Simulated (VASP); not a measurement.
LiRu12 (a cell with a defect), 13 atoms in the cell. The cell holds a defect, 13 atoms: a = 5.400 Å, b = 8.100 Å, c = 4.277 Å, α = 90.00°, β = 90.00°, γ = 120.00°. 

```yaml
Program: VASP 6.6.1
Task: single point
Functional: PBE
Potentials_or_basis: VASP PAW PBE potentials, release 64 (Ru_pv, Li_sv)
Cutoff: 650 eV
k_mesh: 4 × 3 × 4
Occupations: gaussian, width 0.15 eV
Spin: no spin polarisation
Dipole_correction: no
Further_INCAR_settings: ALGO = Normal; EDIFF = 1e-06; NBANDS = 98
```

Potentials or basis: VASP PAW PBE potentials, release 64 (Ru_pv, Li_sv).

The run is started by

```sh
$ cat potpaw_PBE.64/Ru_pv/POTCAR potpaw_PBE.64/Li_sv/POTCAR > POTCAR
$ mpirun -np 1 vasp_std > vasp.out
```

Hardware: 1 thread of Intel(R) Xeon(R) 6975P-C (Granite Rapids), with other jobs on the host.

Question: How long does it take, and how much memory?

Answer: It took 8.9 min on 1 thread of Intel(R) Xeon(R) 6975P-C (Granite Rapids), with other jobs on the host, peak memory 0.57 GiB. Counts: scf iterations 19, k points 26.
